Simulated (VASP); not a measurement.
Crystal: LiF.

```
Li F
1.0
     0.00000    1.99487    1.99487
     1.99487    0.00000    1.99487
     1.99487    1.99487    0.00000
Li F
1 1
Direct
  0.00000 0.00000 0.00000
  0.50000 0.50000 0.50000
```

Base run:

```yaml
Program: VASP 6.6.1
Functional: r2SCAN
Potentials_or_basis: VASP PAW PBE potentials, release 64 (Li_sv, F)
Cutoff: 830 eV
k_mesh: 8 × 8 × 8
Occupations: gaussian, width 0.01 eV
Spin: no spin polarisation
```

Its results: band gap on the k mesh 10.54 eV; pressure -0.3 GPa.

Q: After a change of settings the same cell gave: band gap on the k mesh 9.16 eV; pressure 0.6 GPa. Which change was it?
A. functional from r2SCAN to PBE-based screened hybrid with 15 % exact exchange; cutoff from 830 eV to 650 eV; k mesh from 8 × 8 × 8 to 6 × 6 × 6
B. functional from r2SCAN to PBE-based screened hybrid with 20 % exact exchange; cutoff from 830 eV to 650 eV; k mesh from 8 × 8 × 8 to 6 × 6 × 6
C. functional from r2SCAN to PBE; cutoff from 830 eV to 750 eV; k mesh from 8 × 8 × 8 to 4 × 4 × 4
D. functional from r2SCAN to PBEsol; cutoff from 830 eV to 750 eV

A: D.

Caveats: the PAW data sets were made with another functional, which shifts forces and pressure a little.

Timing: 10 timed runs behind this (inputs of 2 atoms) needed 6.9 s to 7.5 min of wall time each (median 17 s), on one MPI rank of Intel Xeon Platinum 8175M (Skylake/Cascade Lake). Of these: PBE single point, 7.8 s; PBEsol single point (5 runs), 6.9 to 18 s each; r2SCAN single point, 54 s; HF single point, 7.5 min. This isn't a like-for-like benchmark. The hosts were shared with other jobs.
